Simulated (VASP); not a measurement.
A run of VASP 6.6.1 is set up as follows.

The input INCAR:

```
PREC = Accurate
ENCUT = 600
EDIFF = 1E-7
ISMEAR = 0
SIGMA = 0.15
LREAL = False
LASPH = True
NELM = 100
ALGO = Normal
ISIF = 3
LWAVE = False
LCHARG = False
GGA = PE
IBRION = 2
NSW = 36
EDIFFG = -0.08
```

The input KPOINTS:

```
Automatic mesh
0
Gamma
  5 3 4
```

POSCAR

```
GaH
1.0
    2.9263458100      0.0000000000      0.0000000000
    0.0000000000      4.7168778200      0.0000000000
    0.0000000000      0.0000000000      4.0884642200
Ga H
2 2
Direct
    0.5000000000      0.0000000000      0.8983989100
    0.0000000000      0.5000000000      0.1016010900
    0.0000000000      0.0000000000      0.3959658200
    0.5000000000      0.5000000000      0.6040341800
```

Potentials or basis: VASP PAW PBE potentials, release 64 (Ga_d, H).

Launch:

```sh
$ cat potpaw_PBE.64/Ga_d/POTCAR potpaw_PBE.64/H/POTCAR > POTCAR
$ mpirun -np 1 vasp_std > vasp.out
```

Problem. Estimate the relaxed cell.

Solution. a = 2.879 Å, b = 4.955 Å, c = 3.477 Å, α = 90.00°, β = 90.00°, γ = 90.00°.

Problem. Estimate the band gap on the k mesh.

Solution. Zero (bands 14 and 15 overlap by 1.69 eV).

Problem. What does it give for the relaxed volume?

Solution. 12.40 Å³/atom.

Stress tensor (GPa, compression positive):
```
-1.02  0.00  0.00
 0.00  0.16  0.00
 0.00  0.00  0.29
```

Caveat: the k points lie up to 0.45 Å⁻¹ apart in the final cell, too coarse for converged energies and pressures of a metal.

The PBE cell relaxation behind this (4 atoms in its input) needed 7.5 min (wall time) on one MPI rank of Intel Xeon 8259CL. The host was shared with other jobs, which can slow a run.
